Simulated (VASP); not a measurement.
# Te2Mo in VASP: a series of runs, part 2 of 2

VASP 6.6.1. Earlier steps stand in the parts before.

## 5. Single point, PBE (strain +1.0%)

INCAR reads:

```
SYSTEM = Te2Mo
PREC = Accurate
ENCUT = 520
EDIFF = 1E-6
ISMEAR = -1
SIGMA = 0.02
LREAL = .FALSE.
LASPH = .TRUE.
NELM = 100
ALGO = Normal
ISIF = 2
LWAVE = .FALSE.
LCHARG = .TRUE.
LDIPOL = .TRUE.
IDIPOL = 3
DIPOL = 0.5 0.5 0.285
GGA = PE
LELF = .TRUE.
LVHAR = .TRUE.
LVACPOTAV = .TRUE.
NBANDS = 20
```

KPOINTS reads:

```
Automatic mesh
0
G
  12 12 1
  0 0 0
```

POSCAR reads:

```
Te2Mo
1.0
    3.5969747710      0.0000000000      0.0000000000
   -1.7984873855      3.1150715285      0.0000000000
    0.0000000000      0.0000000000     31.5341825584
Mo Te
1 2
Direct
    0.3333333333      0.6666666667      0.2854045759
    0.6666666667      0.3333333333      0.3417414116
    0.6666666667      0.3333333333      0.2290677403
```

Run with:

```
$ cat potpaw_PBE.64/Mo_sv/POTCAR potpaw_PBE.64/Te/POTCAR > POTCAR
$ mpirun -np 1 vasp_std > vasp.out
```

Run time: 1.7 min. Hardware: 1 thread of Intel Xeon 6975P-C (Granite Rapids), shared host; peak memory 0.52 GiB.

It converged, with:

- Free energy: -18.0107 eV
- Largest force: 0.233 eV/Å
- Band gap on the k mesh: 0.97 eV, direct

Forces on the atoms (eV/Å):
```
Mo   0.000  0.000  0.000
Te   0.000  0.000  0.233
Te   0.000  0.000 -0.233
```

Levels at points of the mesh, in eV from the valence-band top:
| k point | band 9 | band 10 | band 11 | band 12 | band 13 | band 14 | band 15 | band 16 | band 17 | band 18 |
| --- | --- | --- | --- | --- | --- | --- | --- | --- | --- | --- |
| (0.00, 0.00, 0.00) | -1.74 | -1.47 | -0.94 | -0.94 | -0.27 | 2.98 | 2.98 | 3.28 | 3.28 | 4.29 |
| (0.50, 0.00, 0.00) | -3.25 | -2.30 | -1.44 | -0.66 | -0.42 | 1.32 | 1.68 | 3.31 | 3.69 | 3.98 |

Caveat: the cell differs from its parent crystal (strain +1.0%); spin-orbit coupling is left out, which moves the levels of the heavy elements.

## 6. Single point, PBE (strain +2.0%)

INCAR reads:

```
PREC     = Accurate       # precision mode
ENCUT    = 520            # plane-wave cutoff, eV
EDIFF    = 1E-7           # SCF threshold, eV
ISMEAR   = -1             # smearing method
SIGMA    = 0.02           # smearing width, eV
LREAL    = False          # projectors in reciprocal space
LASPH    = True           # aspherical terms in the spheres
NELM     = 60             # most SCF steps
ALGO     = Normal         # electronic algorithm
ISIF     = 2              # what is computed and relaxed
LWAVE    = False          # write WAVECAR
LCHARG   = True           # write CHGCAR
LDIPOL   = True         
IDIPOL   = 3            
DIPOL    = 0.5 0.5 0.285
GGA      = PE             # functional
LELF     = True           # ELF
LVHAR    = True         
LVACPOTAV= True         
NBANDS   = 20             # bands
```

KPOINTS reads:

```
regular mesh
0
Gamma
  12 12 1
```

POSCAR reads:

```
Te2Mo
1.0
    3.6325883826      0.0000000000      0.0000000000
   -1.8162941913      3.1459138208      0.0000000000
    0.0000000000      0.0000000000     31.5341825584
Mo Te
1 2
Direct
    0.3333333333      0.6666666667      0.2854045759
    0.6666666667      0.3333333333      0.3413558521
    0.6666666667      0.3333333333      0.2294532997
```

Potentials or basis: VASP PAW PBE potentials, release 64 (Mo_sv, Te).

Run with:

```
$ cat potpaw_PBE.64/Mo_sv/POTCAR potpaw_PBE.64/Te/POTCAR > POTCAR
$ mpirun -np 1 vasp_std > vasp.out
```

OUTCAR:

```text
PREC = Accurate
   ENCUT = 520
   EDIFF = 1E-7
   ISMEAR = -1
   LREAL = False
   LASPH = True
   NELM = 60
   ISIF = 2
   GGA = PE

 ion  position               nearest neighbor table
   1  0.333  0.667  0.285-   2 2.74   3 2.74   2 2.74   3 2.74   2 2.74   3 2.74
   2  0.667  0.333  0.341-   1 2.74   1 2.74   1 2.74   3 3.53
   3  0.667  0.333  0.229-   1 2.74   1 2.74   1 2.74   2 3.53

  LATTYP: Found a hexagonal cell.
 ALAT       =     3.6325883826
 C/A-ratio  =     8.6809126818

  Lattice vectors:

 A1 = (   3.6325883826,   0.0000000000,   0.0000000000)
 A2 = (  -1.8162941913,   3.1459138208,   0.0000000000)
 A3 = (   0.0000000000,   0.0000000000,  31.5341825584)

Analysis of symmetry for initial positions (statically):
=====================================================================
 Subroutine PRICEL returns:
 Original cell was already a primitive cell.

 Routine SETGRP: Setting up the symmetry group for a
 hexagonal supercell.

 Subroutine GETGRP returns: Found 12 space group operations
 (whereof  6 operations were pure point group operations)
 out of a pool of 24 trial point group operations.

The static configuration has the point symmetry C_3v.
 The point group associated with its full space group is D_3h.

Analysis of symmetry for dynamics (positions and initial velocities):
=====================================================================
 Subroutine PRICEL returns:
 Original cell was already a primitive cell.

 Routine SETGRP: Setting up the symmetry group for a
 hexagonal supercell.

 Subroutine GETGRP returns: Found 12 space group operations
 (whereof  6 operations were pure point group operations)
 out of a pool of 24 trial point group operations.

The dynamic configuration has the point symmetry C_3v.
 The point group associated with its full space group is D_3h.

 Subroutine INISYM returns: Found 12 space group operations
 (whereof  6 operations are pure point group operations),
 and found     1 'primitive' translations

----------------------------------------------------------------------------------------

                                     Primitive cell

  volume of cell :     360.3666

  direct lattice vectors                    reciprocal lattice vectors
     3.632588383  0.000000000  0.000000000     0.275285800  0.158936331  0.000000000
    -1.816294191  3.145913821  0.000000000     0.000000000  0.317872662  0.000000000
     0.000000000  0.000000000 31.534182558     0.000000000  0.000000000  0.031711620

  length of vectors
     3.632588383  3.632588383 31.534182558     0.317872662  0.317872662  0.031711620

  position of ions in fractional coordinates (direct lattice)
     0.333333333  0.666666667  0.285404576
     0.666666667  0.333333333  0.341355852
     0.666666667  0.333333333  0.229453300

  ion indices of the primitive-cell ions
   primitive index   ion index
                 1           1
                 2           2
                 3           3

----------------------------------------------------------------------------------------

 KPOINTS: regular mesh

Automatic generation of k-mesh.
[... 24 lines left out ...]
  0.083333  0.000000  0.000000      6.000000
  0.166667 -0.000000  0.000000      6.000000
  0.250000 -0.000000  0.000000      6.000000
  0.333333  0.000000  0.000000      6.000000
  0.416667  0.000000  0.000000      6.000000
[... 11 lines left out ...]
  0.333333  0.250000  0.000000     12.000000
  0.333333  0.333333  0.000000      2.000000
   k-points           NKPTS =     19   k-points in BZ     NKDIM =     19   number of bands    NBANDS=     20
   number of dos      NEDOS =    301   number of ions     NIONS =      3
   total plane-waves  NPLWV = 188160
   dimension x,y,z NGX =    28 NGY =   28 NGZ =  240
   dimension x,y,z NGXF=    56 NGYF=   56 NGZF=  480
   ions per type =               1   2
   NGX,Y,Z   is equivalent  to a cutoff of  12.81, 12.81, 12.65 a.u.
   NGXF,Y,Z  is equivalent  to a cutoff of  25.63, 25.63, 25.31 a.u.
 SYSTEM =  unknown system
   PREC   = accura    normal or accurate (medium, high low for compatibility)
   ISTART =      0    job   : 0-new  1-cont  2-samecut
   ICHARG =      2    charge: 1-file 2-atom 10-const
   ISPIN  =      1    spin polarized calculation?
   LNONCOLLINEAR =      F non collinear calculations
   LSORBIT =      F    spin-orbit coupling
   LASPH  =      T    aspherical Exc in radial PAW
   ENCUT  =  520.0 eV  38.22 Ry    6.18 a.u.   6.75  6.75 58.63*2*pi/ulx,y,z
   NELM   =     60;   NELMIN=  2; NELMDL= -5     # of ELM steps
   EDIFF  = 0.1E-06   stopping-criterion for ELM
   LREAL  =      F    real-space projection
   EDIFFG = 0.1E-05   stopping-criterion for IOM
   NSW    =      0    number of steps for IOM
   IBRION =     -1    ionic relax: 0-MD 1-quasi-New 2-CG
   NFREE  =      0    steps in history (QN), initial steepest desc. (CG)
   ISIF   =      2    stress and relaxation
   ISYM   =      2    0-nonsym 1-usesym 2-fastsym
   POTIM  = 0.5000    time-step for ionic-motion
   TEBEG  =    0.0;   TEEND  =   0.0 temperature during run
   PSTRESS=    0.0 pullay stress
   NELECT =      26.0000    total number of electrons
   NUPDOWN=      -1.0000    fix difference up-down
   EMIN   =  10.00;   EMAX   =-10.00  energy-range for DOS
   EFERMI =   0.00;   METHOD = LEGACY
   ISMEAR =    -1;   SIGMA  =   0.02  broadening in eV -4-tet -1-fermi 0-gaus
   EFERMI_NEDOS =   21; number of points for ismear=-14 and -15
   IALGO  =     38    algorithm
   IMIX   =      4    mixing-type and parameters
     AMIX     =   0.40;   BMIX     =  1.00
     AMIX_MAG =   1.60;   BMIX_MAG =  1.00
  volume/ion in A,a.u.               =     120.12       810.62
  Fermi-wavevector in a.u.,A,eV,Ry     =   0.681529  1.287903  6.319660  0.464482
  Thomas-Fermi vector in A             =   1.760338
   LORBIT       =      0    0 simple, 1 ext, 2 COOP (PROOUT), +10 PAW based schemes
   GGA     = PE    functional components
   LHFCALC =     F    Hartree Fock is set to
   AEXX    =    0.0000 exact exchange contribution
   IVDW    =     0    specifies the selected vdW correction
   LEPSILON=     F    determine dielectric tensor
   LRPA    =     F    only Hartree local field effects (RPA)
 non-spin polarized calculation
  energy-cutoff  :      520.00
  volume of cell :      360.37
 maximum number of plane-waves:      9729
 NGX is ok and might be reduce to    28
   NGX = 13   NGY = 13   NGZ =117

 dipolmoment           0.000000      0.000000     -0.000011 electrons x Angstroem

 number of electron      25.9999999 magnetization

 dipolmoment           0.000000      0.000000      0.000001 electrons x Angstroem

 Free energy of the ion-electron system (eV)
  ---------------------------------------------------
  ext. energy  EPLUGINS =         0.00000000
  ---------------------------------------------------
  free energy    TOTEN  =       -17.98824016 eV

  energy without entropy =      -17.98824016  energy(sigma->0) =      -17.98824016

 E-fermi :  -1.8247     XC(G=0):  -2.5893

 val. band max:       -2.3285008605   @ k =   0.3333   0.3333   0.0000
 cond. band min:      -1.4300336209   @ k =   0.3333   0.3333   0.0000
 fundamental gap:      0.8984672396
 Fermi energy:        -1.8247159254

 k-point     1 :       0.0000    0.0000    0.0000
  band No.  band energies     occupation
      1     -63.0081      2.00000
      2     -37.1129      2.00000
      3     -37.0756      2.00000
      4     -37.0756      2.00000
      5     -14.6471      2.00000
      6     -13.6160      2.00000
[... 426 lines left out ...]
     19       2.9692      0.00000
     20       5.1114      0.00000

------------------------ aborting loop because EDIFF is reached ----------------------------------------

 vacuum level on the upper side and lower side of the slab       (xc-potential included)        -0.112        -0.110

  FORCE on cell =-STRESS in cart. coord.  units (eV):
  Direction    XX          YY          ZZ          XY          YZ          ZX
  --------------------------------------------------------------------------------------
  -------------------------------------------------------------------------------------
  Total       -1.1968096     -1.1968096      0.7933647      0.0000000     -0.0000000      0.0000000
  in kB       -5.3209729     -5.3209729      3.5272714      0.0000000     -0.0000000      0.0000000
  external PRESSURE =      -2.3715581 kB  Pullay stress =       0.0000000 kB

 VOLUME and BASIS-vectors are now :
 -----------------------------------------------------------------------------
  energy-cutoff  :      520.00
  volume of cell :      360.37
      direct lattice vectors                 reciprocal lattice vectors
     3.632588383  0.000000000  0.000000000     0.275285800  0.158936331  0.000000000
    -1.816294191  3.145913821  0.000000000     0.000000000  0.317872662  0.000000000
     0.000000000  0.000000000 31.534182558     0.000000000  0.000000000  0.031711620

 POSITION                                       TOTAL-FORCE (eV/Angst)
 -----------------------------------------------------------------------------------
     -0.00000      2.09728      9.00000         0.000000     -0.000000      0.000000
      1.81629      1.04864     10.76438        -0.000000      0.000000      0.227791
      1.81629      1.04864      7.23562        -0.000000      0.000000     -0.227791
 -----------------------------------------------------------------------------------
    total drift:                                0.000000     -0.000000      0.000015

  FREE ENERGIE OF THE ION-ELECTRON SYSTEM (eV)
  ---------------------------------------------------
  free  energy   TOTEN  =       -17.9882401604 eV

  energy  without entropy=      -17.9882401604  energy(sigma->0) =      -17.98824016

 vacuum level on the upper side and lower side of the slab         2.693         2.693
```

Run time: 1.8 min. Hardware: 1 thread of Intel Xeon 6975P-C (Granite Rapids), shared host; peak memory 0.52 GiB.

What came out:

```yaml
Free_energy: -17.9882 eV
Largest_force: 0.228 eV/Å
Band_gap_on_the_k_mesh: 0.90 eV, direct
Ionisation_potential_of_the_upper_face: 5.02 eV
```

Forces on the atoms (eV/Å):
```
Mo   0.000  0.000  0.000
Te   0.000  0.000  0.228
Te   0.000  0.000 -0.228
```

Levels at points of the mesh, in eV from the valence-band top:
```tsv
k point	band 11	band 12	band 13	band 14	band 15	band 16
(0.00, 0.00, 0.00)	-0.97	-0.97	-0.17	2.90	2.90	3.21
(0.50, 0.00, 0.00)	-1.35	-0.62	-0.49	1.27	1.62	3.30
```

Caveat: the cell differs from its parent crystal (strain +2.0%); spin-orbit coupling is left out, which moves the levels of the heavy elements.

## 7. Single point, PBE (strain +3.0%)

INCAR reads:

```
  ALGO = Normal
  DIPOL = 0.5 0.5 0.285
  EDIFF = 1E-7
  ENCUT = 520
  GGA = PE
  IDIPOL = 3
  ISIF = 2
  ISMEAR = -1
  LASPH = T
  LCHARG = F
  LDIPOL = T
  LREAL = F
  LWAVE = F
  NBANDS = 20
  NELM = 80
  PREC = Accurate
  SIGMA = 0.02
```

KPOINTS reads:

```
k-points
0
Gamma
  12 12 1
```

POSCAR reads:

```
Te2Mo
1.0
    3.6682019942      0.0000000000      0.0000000000
   -1.8341009971      3.1767561132      0.0000000000
    0.0000000000      0.0000000000     31.5341825584
Mo Te
1 2
Direct
    0.3333333333      0.6666666667      0.2854045759
    0.6666666667      0.3333333333      0.3409950233
    0.6666666667      0.3333333333      0.2298141285
```

Potentials or basis: VASP PAW PBE potentials, release 64 (Mo_sv, Te).

Run with:

```
$ cat potpaw_PBE.64/Mo_sv/POTCAR potpaw_PBE.64/Te/POTCAR > POTCAR
$ mpirun -np 1 vasp_std > vasp.out
```

OUTCAR:

```text
EDIFF = 1E-7
   ENCUT = 520
   GGA = PE
   ISIF = 2
   ISMEAR = -1
   LASPH = T
   LREAL = F
   NELM = 80
   PREC = Accurate

 ion  position               nearest neighbor table
   1  0.333  0.667  0.285-   2 2.75   3 2.75   2 2.75   3 2.75   2 2.75   3 2.75
   2  0.667  0.333  0.341-   1 2.75   1 2.75   1 2.75   3 3.51
   3  0.667  0.333  0.230-   1 2.75   1 2.75   1 2.75   2 3.51

  LATTYP: Found a hexagonal cell.
 ALAT       =     3.6682019942
 C/A-ratio  =     8.5966319762

  Lattice vectors:

 A1 = (   3.6682019942,   0.0000000000,   0.0000000000)
 A2 = (  -1.8341009971,   3.1767561132,   0.0000000000)
 A3 = (   0.0000000000,   0.0000000000,  31.5341825584)

Analysis of symmetry for initial positions (statically):
=====================================================================
 Subroutine PRICEL returns:
 Original cell was already a primitive cell.

 Routine SETGRP: Setting up the symmetry group for a
 hexagonal supercell.

 Subroutine GETGRP returns: Found 12 space group operations
 (whereof  6 operations were pure point group operations)
[... 169 lines left out ...]
 cond. band min:      -1.5895051664   @ k =   0.3333   0.3333   0.0000
 fundamental gap:      0.8353835705
 Fermi energy:        -2.0082891188

 k-point     1 :       0.0000    0.0000    0.0000
  band No.  band energies     occupation
      1     -63.1072      2.00000
      2     -37.1935      2.00000
      3     -37.1812      2.00000
      4     -37.1812      2.00000
      5     -14.6400      2.00000
      6     -13.5872      2.00000
[... 426 lines left out ...]
     19       2.9207      0.00000
     20       5.0487      0.00000

------------------------ aborting loop because EDIFF is reached ----------------------------------------

 vacuum level on the upper side and lower side of the slab       (xc-potential included)        -0.006        -0.006

  FORCE on cell =-STRESS in cart. coord.  units (eV):
  Direction    XX          YY          ZZ          XY          YZ          ZX
  --------------------------------------------------------------------------------------
  -------------------------------------------------------------------------------------
  Total       -1.8471801     -1.8471801      0.7541678     -0.0000000      0.0000000     -0.0000000
  in kB       -8.0538052     -8.0538052      3.2882124     -0.0000000      0.0000000     -0.0000000
  external PRESSURE =      -4.2731327 kB  Pullay stress =       0.0000000 kB

 VOLUME and BASIS-vectors are now :
 -----------------------------------------------------------------------------
  energy-cutoff  :      520.00
  volume of cell :      367.47
      direct lattice vectors                 reciprocal lattice vectors
     3.668201994  0.000000000  0.000000000     0.272613123  0.157393260  0.000000000
    -1.834100997  3.176756113  0.000000000     0.000000000  0.314786519  0.000000000
     0.000000000  0.000000000 31.534182558     0.000000000  0.000000000  0.031711620

 POSITION                                       TOTAL-FORCE (eV/Angst)
 -----------------------------------------------------------------------------------
     -0.00000      2.11784      9.00000        -0.000000      0.000000     -0.000000
      1.83410      1.05892     10.75300         0.000000     -0.000000      0.217864
      1.83410      1.05892      7.24700         0.000000     -0.000000     -0.217864
 -----------------------------------------------------------------------------------
    total drift:                                0.000000     -0.000000      0.000016

  FREE ENERGIE OF THE ION-ELECTRON SYSTEM (eV)
  ---------------------------------------------------
  free  energy   TOTEN  =       -17.9536000276 eV

  energy  without entropy=      -17.9536000275  energy(sigma->0) =      -17.95360003

 vacuum level on the upper side and lower side of the slab         2.640         2.640
```

Run time: 2.2 min. Hardware: 1 thread of Intel Xeon 6975P-C (Granite Rapids), shared host; peak memory 0.52 GiB.

Results:

```yaml
Free_energy: -17.9536 eV
Largest_force: 0.218 eV/Å
Band_gap_on_the_k_mesh: 0.84 eV, direct
```

Forces in eV/Å, atoms in the order of the input:
```
Mo   0.000  0.000  0.000
Te   0.000  0.000  0.218
Te   0.000  0.000 -0.218
```

Caveat: the cell differs from its parent crystal (strain +3.0%); spin-orbit coupling is left out, which moves the levels of the heavy elements.

## 8. The runs side by side

| cell | gap on the mesh (eV) | largest force (eV/Å) |
| --- | --- | --- |
| a = 3.490, b = 3.490, c = 31.534 Å, angles 90.0, 90.0, 120.0°, 3 atoms | 1.22 | 0.25 |
| a = 3.526, b = 3.526, c = 31.534 Å, angles 90.0, 90.0, 120.0°, 3 atoms | 1.13 | 0.25 |
| a = 3.561, b = 3.561, c = 31.534 Å, angles 90.0, 90.0, 120.0°, 3 atoms | 1.05 | 0.24 |
| a = 3.597, b = 3.597, c = 31.534 Å, angles 90.0, 90.0, 120.0°, 3 atoms | 0.97 | 0.23 |
| a = 3.633, b = 3.633, c = 31.534 Å, angles 90.0, 90.0, 120.0°, 3 atoms | 0.90 | 0.23 |
| a = 3.668, b = 3.668, c = 31.534 Å, angles 90.0, 90.0, 120.0°, 3 atoms | 0.84 | 0.22 |

Alike in all rows: task single point; level PBE; potentials or basis VASP PAW PBE potentials, release 64 (Mo_sv, Te); no spin polarisation; k mesh 12 × 12 × 1; cutoff (eV) 520; smearing fermi-dirac 0.02 eV.

Caveats: spin-orbit coupling is left out, which moves the levels of the heavy elements.

Total energies depend on the potentials used, so only differences within one code and one set of settings carry meaning.
